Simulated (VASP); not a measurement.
# Cr (I4/mmm) in VASP: notebook

The runs below take Cr through single point, with PBEsol.

Program: VASP 6.6.1. These are calculated values, not measurements. Logs are shortened: lines on timing, memory, paths and dates and some standing lists are left out, and cuts for length are marked.

## (1) The cell of the first run

Symmetry: I4/mmm, No. 139, tetragonal system. Conventional cell: a = 3.028 Å, b = 3.028 Å, c = 2.740 Å, α = 90.00°, β = 90.00°, γ = 90.00°. Within 3.4 Å of Cr (site symmetry 4/mmm) lie 14 Cr at 2.54 to 3.03 Å.

## (2) Single point, PBEsol (strain +0.050 along x and y, -0.050 along z)

Contents of INCAR:

```
PREC = Accurate ; ENCUT = 520
EDIFF = 1E-6 ; ISMEAR = 0
SIGMA = 0.15 ; LREAL = F
LASPH = T ; NELM = 80
ALGO = Fast ; ISIF = 2
LWAVE = F ; LCHARG = T
GGA = PS ; LELF = T
LVHAR = T ; NBANDS = 12
```

Contents of KPOINTS:

```
regular mesh
0
Gamma
  24 24 24
```

Contents of POSCAR:

```
Cr
1.0
   -1.5140475000      1.5140475000      1.3698525000
    1.5140475000     -1.5140475000      1.3698525000
    1.5140475000      1.5140475000     -1.3698525000
Cr
1
Direct
    0.0000000000      0.0000000000      0.0000000000
```

Potentials or basis: VASP PAW PBE potentials, release 64 (Cr_pv).

On the command line:

```bash
> cat potpaw_PBE.64/Cr_pv/POTCAR > POTCAR
> mpirun -np 1 vasp_std > vasp.out
```

OUTCAR:

```text
PREC = Accurate
   ENCUT = 520
   EDIFF = 1E-6
   ISMEAR = 0
   LREAL = F
   LASPH = T
   NELM = 80
   ISIF = 2
   GGA = PS

 ion  position               nearest neighbor table
   1  0.000  0.000  0.000-

  LATTYP: Found a body centered tetragonal cell.
 ALAT       =     3.0280950000
 C/A-ratio  =     0.9047619048

  Lattice vectors:

 A1 = (  -1.5140475000,   1.5140475000,   1.3698525000)
 A2 = (   1.5140475000,  -1.5140475000,   1.3698525000)
 A3 = (   1.5140475000,   1.5140475000,  -1.3698525000)

Analysis of symmetry for initial positions (statically):
=====================================================================
 Subroutine PRICEL returns:
 Original cell was already a primitive cell.

 Routine SETGRP: Setting up the symmetry group for a
 body centered tetragonal supercell.

 Subroutine GETGRP returns: Found 16 space group operations
 (whereof 16 operations were pure point group operations)
 out of a pool of 16 trial point group operations.

The static configuration has the point symmetry D_4h.

Analysis of symmetry for dynamics (positions and initial velocities):
=====================================================================
 Subroutine PRICEL returns:
 Original cell was already a primitive cell.

 Routine SETGRP: Setting up the symmetry group for a
 body centered tetragonal supercell.

 Subroutine GETGRP returns: Found 16 space group operations
 (whereof 16 operations were pure point group operations)
 out of a pool of 16 trial point group operations.

The dynamic configuration has the point symmetry D_4h.

 Subroutine INISYM returns: Found 16 space group operations
 (whereof 16 operations are pure point group operations),
 and found     1 'primitive' translations

----------------------------------------------------------------------------------------

                                     Primitive cell

  volume of cell :      12.5607

  direct lattice vectors                    reciprocal lattice vectors
    -1.514047500  1.514047500  1.369852500     0.000000000  0.330240630  0.365002801
     1.514047500 -1.514047500  1.369852500     0.330240630  0.000000000  0.365002801
     1.514047500  1.514047500 -1.369852500     0.330240630  0.330240630  0.000000000

  length of vectors
     2.541884249  2.541884249  2.541884249     0.492225475  0.492225475  0.467030778

  position of ions in fractional coordinates (direct lattice)
     0.000000000  0.000000000  0.000000000

  ion indices of the primitive-cell ions
   primitive index   ion index
                 1           1

[... 78 lines left out ...]
   ISYM   =      2    0-nonsym 1-usesym 2-fastsym
   POTIM  = 0.5000    time-step for ionic-motion
   TEBEG  =    0.0;   TEEND  =   0.0 temperature during run
   PSTRESS=    0.0 pullay stress
   NELECT =      12.0000    total number of electrons
   NUPDOWN=      -1.0000    fix difference up-down
   EMIN   =  10.00;   EMAX   =-10.00  energy-range for DOS
   EFERMI =   0.00;   METHOD = LEGACY
   ISMEAR =     0;   SIGMA  =   0.15  broadening in eV -4-tet -1-fermi 0-gaus
   EFERMI_NEDOS =   21; number of points for ismear=-14 and -15
   IALGO  =     68    algorithm
   IMIX   =      4    mixing-type and parameters
     AMIX     =   0.40;   BMIX     =  1.00
     AMIX_MAG =   1.60;   BMIX_MAG =  1.00
  volume/ion in A,a.u.               =      12.56        84.76
  Fermi-wavevector in a.u.,A,eV,Ry     =   1.612369  3.046935 35.371505  2.599732
  Thomas-Fermi vector in A             =   2.707610
   LORBIT       =      0    0 simple, 1 ext, 2 COOP (PROOUT), +10 PAW based schemes
   GGA     = PS    functional components
   LHFCALC =     F    Hartree Fock is set to
   AEXX    =    0.0000 exact exchange contribution
   IVDW    =     0    specifies the selected vdW correction
   LEPSILON=     F    determine dielectric tensor
   LRPA    =     F    only Hartree local field effects (RPA)
 non-spin polarized calculation
 RMM-DIIS sequential band-by-band and
 Gauss-broadening in eV      SIGMA  =   0.15
  energy-cutoff  :      520.00
  volume of cell :       12.56
 maximum number of plane-waves:       354
   NGX =  9   NGY =  9   NGZ =  9

 number of electron      11.9999989 magnetization

 Free energy of the ion-electron system (eV)
  ---------------------------------------------------
  ext. energy  EPLUGINS =         0.00000000
  ---------------------------------------------------
  free energy    TOTEN  =       -10.04111207 eV

  energy without entropy =      -10.03066851  energy(sigma->0) =      -10.03589029

 E-fermi :   9.6683     XC(G=0): -13.3454

 val. band max:        9.6681272433   @ k =  -0.1667   0.2500   0.1250
 cond. band min:       9.6689441306   @ k =  -0.3333   0.3333   0.1250
 fundamental gap:      0.0008168873
 Fermi energy:         9.6682812651

 k-point     1 :       0.0000    0.0000    0.0000
  band No.  band energies     occupation
      1     -33.0176      2.00000
      2     -33.0176      2.00000
      3     -32.9487      2.00000
      4       2.1092      2.00000
      5       8.4002      2.00000
      6       9.1985      1.99999
      7       9.1985      1.99999
      8      10.2115      0.00000
      9      11.0143      0.00000
     10      16.7399      0.00000
     11      30.5849      0.00000
     12      30.5849      0.00000
[... 331 lines left out ...]
 k-point    24 :       0.4583    0.0417   -0.0000
  band No.  band energies     occupation
      1     -33.6865      2.00000
      2     -33.2551      2.00000
      3     -33.0298      2.00000
      4       5.6647      2.00000
      5       7.2518      2.00000
      6      10.3935      0.00000
      7      10.8366      0.00000
      8      11.5317      0.00000
      9      12.3856      0.00000
     10      16.7356      0.00000
     11      19.0740      0.00000
     12      25.6342      0.00000

 [... further k-points ...]
[... 5 lines left out ...]
  --------------------------------------------------------------------------------------
  -------------------------------------------------------------------------------------
  Total       -2.6697309     -2.6697309     -0.5362289      0.0000000      0.0000000     -0.0000000
  in kB     -340.5377512   -340.5377512    -68.3987296      0.0000000      0.0000000     -0.0000000
  external PRESSURE =    -249.8247440 kB  Pullay stress =       0.0000000 kB

 VOLUME and BASIS-vectors are now :
 -----------------------------------------------------------------------------
  energy-cutoff  :      520.00
  volume of cell :       12.56
      direct lattice vectors                 reciprocal lattice vectors
    -1.514047500  1.514047500  1.369852500     0.000000000  0.330240630  0.365002801
     1.514047500 -1.514047500  1.369852500     0.330240630  0.000000000  0.365002801
     1.514047500  1.514047500 -1.369852500     0.330240630  0.330240630  0.000000000

 POSITION                                       TOTAL-FORCE (eV/Angst)
 -----------------------------------------------------------------------------------
      0.00000      0.00000      0.00000        -0.000000      0.000000     -0.000000
 -----------------------------------------------------------------------------------
    total drift:                                0.000000     -0.000000      0.000000

  FREE ENERGIE OF THE ION-ELECTRON SYSTEM (eV)
  ---------------------------------------------------
  free  energy   TOTEN  =       -10.0411120738 eV

  energy  without entropy=      -10.0306685079  energy(sigma->0) =      -10.03589029
```

stdout:

```text
POSCAR found type information on POSCAR Cr
 POSCAR found :  1 types and       1 ions
 scaLAPACK will be used
 -----------------------------------------------------------------------------
|                                                                             |
|                                                                             |
|     You enforced a specific xc type in the INCAR file but a different       |
|     I HOPE YOU KNOW WHAT YOU ARE DOING!                                     |
|                                                                             |
 -----------------------------------------------------------------------------

 LDA part: xc-table for (Slater+PW92), standard interpolation
 POSCAR, INCAR and KPOINTS ok, starting setup
 FFT: planning ... GRIDC
 FFT: planning ... GRID_SOFT
 FFT: planning ... GRID
 WAVECAR not read
 entering main loop
WARNING in EDDRMM: call to ZHEGV failed, returncode =   6  3     10
```

It took 77 s on 1 thread of Intel Xeon Platinum 8488C (Sapphire Rapids), shared host; peak memory 0.25 GiB.

Results:

- Free energy: -10.0411 eV
- Pressure: -25.0 GPa
- Band gap on the k mesh: zero (band 6 reaches 11.84 eV, above the bottom of band 7 at 8.93 eV)

Stress tensor (GPa, compression positive):
```
-34.05   0.00   0.00
  0.00 -34.05   0.00
  0.00   0.00  -6.84
```

Levels at points of the mesh, in eV from the Fermi level:
| k point | band 2 | band 3 | band 4 | band 5 | band 6 | band 7 | band 8 | band 9 | band 10 | band 11 |
| --- | --- | --- | --- | --- | --- | --- | --- | --- | --- | --- |
| (0.00, 0.00, 0.00) | -42.69 | -42.62 | -7.56 | -1.27 | -0.47 | -0.47 | 0.54 | 1.35 | 7.07 | 20.92 |
| (0.50, 0.00, 0.00) | -42.92 | -42.69 | -4.04 | -2.43 | 0.95 | 1.27 | 1.76 | 2.54 | 7.07 | 9.34 |
| (0.50, 0.50, 0.00) | -42.80 | -42.66 | -4.01 | -1.52 | 0.39 | 0.45 | 1.05 | 2.49 | 7.07 | 8.36 |
| (0.50, 0.50, 0.50) | -43.21 | -43.01 | -3.97 | -3.70 | 2.17 | 2.17 | 2.32 | 7.07 | 8.70 | 8.70 |

Caveat: the cell differs from its parent crystal (strain +0.050 along x and y, -0.050 along z); the PAW data sets were made with another functional, which shifts forces and pressure a little; the run has no spin polarisation.

## (3) Single point, PBEsol (strain +0.050 along x and y, -0.025 along z)

Contents of INCAR:

```
SYSTEM = Cr
  PREC = Accurate
  ENCUT = 520
  EDIFF = 1E-6
  ISMEAR = 0
  SIGMA = 0.15
  LREAL = .False.
  LASPH = .True.
  NELM = 60
  ALGO = Fast
  ISIF = 2
  LWAVE = .False.
  LCHARG = .False.
  GGA = PS
  NBANDS = 12
```

Contents of KPOINTS:

```
regular mesh
0
Gamma
  24 24 24
  0 0 0
```

Contents of POSCAR:

```
Cr
1.0
   -1.5140475000      1.5140475000      1.4059012500
    1.5140475000     -1.5140475000      1.4059012500
    1.5140475000      1.5140475000     -1.4059012500
Cr
1
Direct
    0.0000000000      0.0000000000      0.0000000000
```

Potentials or basis: VASP PAW PBE potentials, release 64 (Cr_pv).

On the command line:

```bash
> cat potpaw_PBE.64/Cr_pv/POTCAR > POTCAR
> mpirun -np 1 vasp_std > vasp.out
```

It took 76 s on 1 thread of Intel Xeon Platinum 8488C (Sapphire Rapids), shared host; peak memory 0.26 GiB.

Results (log left out):

* Free energy: -10.0170 eV
* Pressure: -29.6 GPa
* Band gap on the k mesh: zero (band 6 reaches 11.42 eV, above the bottom of band 7 at 8.62 eV)

Stress tensor (GPa, compression positive):
```
-36.11   0.00   0.00
  0.00 -36.11   0.00
  0.00   0.00 -16.45
```

Levels at points of the mesh, in eV from the Fermi level:
| k point | band 3 | band 4 | band 5 | band 6 | band 7 | band 8 | band 9 | band 10 |
| --- | --- | --- | --- | --- | --- | --- | --- | --- |
| (0.00, 0.00, 0.00) | -42.68 | -7.46 | -1.12 | -0.55 | -0.55 | 0.66 | 1.22 | 7.05 |
| (0.50, 0.00, 0.00) | -42.72 | -3.93 | -2.29 | 0.95 | 1.12 | 1.55 | 2.45 | 7.04 |
| (0.50, 0.50, 0.00) | -42.70 | -3.91 | -1.64 | 0.49 | 0.57 | 1.07 | 2.40 | 7.04 |
| (0.50, 0.50, 0.50) | -43.06 | -3.80 | -3.60 | 2.09 | 2.09 | 2.20 | 7.04 | 8.79 |

Caveat: the cell differs from its parent crystal (strain +0.050 along x and y, -0.025 along z); the PAW data sets were made with another functional, which shifts forces and pressure a little; the run has no spin polarisation.

## (4) Single point, PBEsol (strain -0.050 along x and y, +0.025 along z)

Contents of INCAR:

```
SYSTEM = Cr
PREC = Accurate ; ENCUT = 520
EDIFF = 1E-6 ; ISMEAR = 0
SIGMA = 0.15 ; LREAL = .FALSE.
LASPH = .TRUE. ; NELM = 60
ALGO = Fast ; ISIF = 2
LWAVE = .FALSE. ; LCHARG = .FALSE.
GGA = PS ; NBANDS = 12
```

Contents of KPOINTS:

```
regular mesh
0
G
  24 24 24
  0 0 0
```

Contents of POSCAR:

```
Cr
1.0
   -1.3698525000      1.3698525000      1.4779987500
    1.3698525000     -1.3698525000      1.4779987500
    1.3698525000      1.3698525000     -1.4779987500
Cr
1
Direct
    0.0000000000      0.0000000000      0.0000000000
```

On the command line:

```bash
> cat potpaw_PBE.64/Cr_pv/POTCAR > POTCAR
> mpirun -np 1 vasp_std > vasp.out
```

It took 2.4 min on 1 thread of Intel Xeon Platinum 8375C at 2.90GHz (Ice Lake), shared host; peak memory 0.23 GiB.

It converged, with:

```
Free energy            : -10.1981 eV
Pressure               : 1.9 GPa
Band gap on the k mesh : zero (band 6 reaches 13.93 eV, above the bottom of band 7 at 10.67 eV)
```

Stress tensor (GPa, compression positive):
```
 10.76   0.00   0.00
  0.00  10.76   0.00
  0.00   0.00 -15.88
```

Levels at points of the mesh, in eV from the Fermi level:
| k point | band 2 | band 3 | band 4 | band 5 | band 6 | band 7 | band 8 | band 9 | band 10 | band 11 |
| --- | --- | --- | --- | --- | --- | --- | --- | --- | --- | --- |
| (0.00, 0.00, 0.00) | -42.52 | -42.52 | -8.04 | -1.14 | -1.14 | -0.52 | 0.79 | 1.44 | 7.11 | 21.54 |
| (0.50, 0.00, 0.00) | -42.82 | -42.53 | -4.63 | -2.33 | 0.74 | 0.99 | 1.64 | 2.96 | 7.11 | 10.18 |
| (0.50, 0.50, 0.00) | -42.91 | -42.57 | -4.73 | -3.10 | 1.63 | 1.70 | 1.78 | 3.08 | 7.11 | 10.92 |
| (0.50, 0.50, 0.50) | -43.18 | -43.18 | -4.73 | -4.47 | 2.51 | 2.66 | 2.66 | 7.11 | 9.11 | 11.89 |

Caveat: the cell differs from its parent crystal (strain -0.050 along x and y, +0.025 along z); the PAW data sets were made with another functional, which shifts forces and pressure a little; the run has no spin polarisation.

## (5) Single point, PBEsol (strain -0.050 along x and y, +0.050 along z)

Contents of INCAR:

```
ALGO = Fast ; EDIFF = 1E-6
ENCUT = 520 ; GGA = PS
ISIF = 2 ; ISMEAR = 0
LASPH = True ; LCHARG = False
LREAL = False ; LWAVE = False
NBANDS = 12 ; NELM = 80
PREC = Accurate ; SIGMA = 0.15
```

Contents of KPOINTS:

```
k-points
0
Gamma
  24 24 24
```

Contents of POSCAR:

```
Cr
1.0
   -1.3698525000      1.3698525000      1.5140475000
    1.3698525000     -1.3698525000      1.5140475000
    1.3698525000      1.3698525000     -1.5140475000
Cr
1
Direct
    0.0000000000      0.0000000000      0.0000000000
```

On the command line:

```bash
> cat potpaw_PBE.64/Cr_pv/POTCAR > POTCAR
> mpirun -np 1 vasp_std > vasp.out
```

Wall time 2.4 min (1 thread of Intel Xeon Platinum 8375C at 2.90GHz (Ice Lake), shared host); peak memory 0.24 GiB.

Results (log left out):

```
Free energy            : -10.1633 eV
Pressure               : -3.8 GPa
Band gap on the k mesh : zero (band 6 reaches 13.47 eV, above the bottom of band 7 at 10.33 eV)
```

Stress tensor (GPa, compression positive):
```
  6.58   0.00   0.00
  0.00   6.58   0.00
  0.00   0.00 -24.66
```

Levels at points of the mesh, in eV from the Fermi level:
```csv
k point,band 2,band 3,band 4,band 5,band 6,band 7,band 8,band 9,band 10,band 11
"(0.00, 0.00, 0.00)",-42.54,-42.54,-7.95,-1.12,-1.12,-0.35,0.65,1.46,7.11,21.10
"(0.50, 0.00, 0.00)",-42.81,-42.56,-4.49,-2.14,0.56,0.88,1.65,2.84,7.11,9.83
"(0.50, 0.50, 0.00)",-42.91,-42.61,-4.61,-3.11,1.70,1.79,1.81,3.00,7.11,10.80
"(0.50, 0.50, 0.50)",-43.13,-43.13,-4.60,-4.27,2.41,2.60,2.60,7.11,8.37,11.97
```

Caveat: the cell differs from its parent crystal (strain -0.050 along x and y, +0.050 along z); the PAW data sets were made with another functional, which shifts forces and pressure a little; the run has no spin polarisation. Spin polarisation is off, so any magnetic state and its effect on volume and gap are missing.

## (6) Single point, PBEsol (strain -0.025 along x and y, +0.050 along z)

Contents of INCAR:

```
PREC = Accurate
ENCUT = 520
EDIFF = 1E-6
ISMEAR = 0
SIGMA = 0.15
LREAL = False
LASPH = True
NELM = 100
ALGO = Fast
ISIF = 2
LWAVE = False
LCHARG = False
GGA = PS
NBANDS = 12
```

Contents of KPOINTS:

```
regular mesh
0
Gamma
  24 24 24
```

Contents of POSCAR:

```
Cr
1.0
   -1.4059012500      1.4059012500      1.5140475000
    1.4059012500     -1.4059012500      1.5140475000
    1.4059012500      1.4059012500     -1.5140475000
Cr
1
Direct
    0.0000000000      0.0000000000      0.0000000000
```

Potentials or basis: VASP PAW PBE potentials, release 64 (Cr_pv).

On the command line:

```bash
> cat potpaw_PBE.64/Cr_pv/POTCAR > POTCAR
> mpirun -np 1 vasp_std > vasp.out
```

It took 2.5 min on 1 thread of Intel Xeon Platinum 8375C at 2.90GHz (Ice Lake), shared host; peak memory 0.25 GiB.

It converged, with:

```
Free energy            : -10.1556 eV
Pressure               : -16.9 GPa
Band gap on the k mesh : zero (band 6 reaches 12.59 eV, above the bottom of band 7 at 9.70 eV)
```

Stress tensor (GPa, compression positive):
```
 -9.69   0.00   0.00
  0.00  -9.69   0.00
  0.00   0.00 -31.34
```

Levels at points of the mesh, in eV from the Fermi level:
| k point | band 4 | band 5 | band 6 | band 7 | band 8 | band 9 |
| --- | --- | --- | --- | --- | --- | --- |
| (0.00, 0.00, 0.00) | -7.76 | -1.01 | -1.01 | -0.47 | 0.74 | 1.30 |
| (0.50, 0.00, 0.00) | -4.26 | -2.09 | 0.68 | 0.83 | 1.47 | 2.66 |
| (0.50, 0.50, 0.00) | -4.32 | -2.77 | 1.45 | 1.47 | 1.60 | 2.77 |
| (0.50, 0.50, 0.50) | -4.24 | -4.01 | 2.26 | 2.40 | 2.40 | 7.07 |

Caveat: the cell differs from its parent crystal (strain -0.025 along x and y, +0.050 along z); the PAW data sets were made with another functional, which shifts forces and pressure a little; the run has no spin polarisation. Spin polarisation is off, so any magnetic state and its effect on volume and gap are missing.

(Continued in part 2 of 2.)
